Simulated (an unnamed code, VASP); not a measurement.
## Eu: VASP beside the unnamed code

```
Eu
1.0
    -2.22747    2.22747    2.22747
     2.22747   -2.22747    2.22747
     2.22747    2.22747   -2.22747
Eu
1
Direct
  0.00000 0.00000 0.00000
```

Alike in both runs: task single point; functional r2SCAN; k mesh 11 × 11 × 11; occupations fermi-dirac, width 0.05 eV; collinear spin.

|  | VASP | unnamed code |
| --- | --- | --- |
| version | VASP 6.6.1 | unnamed code |
| potentials or method | VASP PAW PBE potentials, release 64 (Eu) | plane waves (500 eV) with PAW, scalar-relativistic |
| plane-wave cutoff (eV) | 520 | 500 |
| valence electrons in the cell | 17 | 17 |

```tsv
	VASP	unnamed code	unnamed code less VASP
pressure (GPa)	-0.4	0.0	+0.40
net moment per atom (μB)	7.85	7.86	+0.013
size of the moment on the site where the two differ most (μB)	6.72	7.31	+0.587
```

VASP's potentials were made for PBE, not for r2SCAN. Site moments also hang on the region over which each program counts them. The unnamed code's warnings: stability check not made.

Spin-orbit coupling is off throughout.

Cost of the runs:

|  | VASP | unnamed code |
| --- | --- | --- |
| wall time | not given | 12 s |
| run on | 1 core | 2 threads |
| processor | AMD EPYC 9R45 (Zen 5) | Arm Neoverse V2 |
| launch command | `mpirun -np 1 vasp_std > vasp.out` | `dft run input.yaml --threads 2 --pin off --max-ram 5120MiB --backend cpu --events-out ev --progress --plain --runs-dir out` |

Each time is that of a single run on a shared host, so it is rough. A time includes anything else that the run computed. The unnamed code was a development build. These times show the scale of the cost.
